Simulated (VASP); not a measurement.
Write the native input for VASP 6.6.1 that does the following.

* Task: single point
* Functional: BLYP
* Dispersion: D4
* Potentials or basis: VASP PAW PBE potentials, release 64 (Ag, Br)
* Cutoff: 500 eV
* k mesh: 8 × 8 × 8
* Occupations: fermi-dirac, width 0.05 eV
* Spin: no spin polarisation
* Dipole correction: no
* Further INCAR settings: ALGO = Normal; EDIFF = 1e-06; NBANDS = 16

The structure of AgBr lies in POSCAR:

```
AgBr
1.0
    0.0000000000      2.8891581698      2.8891581698
    2.8891581698      0.0000000000      2.8891581698
    2.8891581698      2.8891581698      0.0000000000
Ag Br
1 1
Direct
    0.0000000000      0.0000000000      0.0000000000
    0.5000000000      0.5000000000      0.5000000000
```

These files were run (other wordings do the same):

INCAR

```
PREC = Accurate ; ENCUT = 500
EDIFF = 1E-6 ; ISMEAR = -1
SIGMA = 0.05 ; LREAL = F
LASPH = T ; NELM = 120
ALGO = Normal ; ISIF = 2
LWAVE = F ; LCHARG = T
GGA = B5 ; ALDAX = 1.0
AGGAX = 1.0 ; AGGAC = 1.0
ALDAC = 0.0 ; IVDW = 13
VDW_S6 = 1.0 ; VDW_S8 = 2.34076671
VDW_A1 = 0.44488865 ; VDW_A2 = 4.0933009
LELF = T ; LVHAR = T
NBANDS = 16 ; GGA_COMPAT = F
```

KPOINTS

```
Automatic mesh
0
Gamma
  8 8 8
```

Potentials or basis: VASP PAW PBE potentials, release 64 (Ag, Br).

Command:

```bash
$ cat potpaw_PBE.64/Ag/POTCAR potpaw_PBE.64/Br/POTCAR > POTCAR
$ mpirun -np 1 vasp_std > vasp.out
```

Results of the run:

- Pressure: 0.3 GPa
- Band gap on the k mesh: 0.75 eV (least direct gap 2.58 eV)
- Dispersion energy per atom: -0.702 eV

Caveat: semilocal functionals underestimate gaps, and a narrow one can read as zero; the PAW data sets were made with another functional, which shifts forces and pressure a little.

It took 62 s on 1 thread of Intel Xeon 8259CL, on a shared host, peak memory 0.18 GiB.
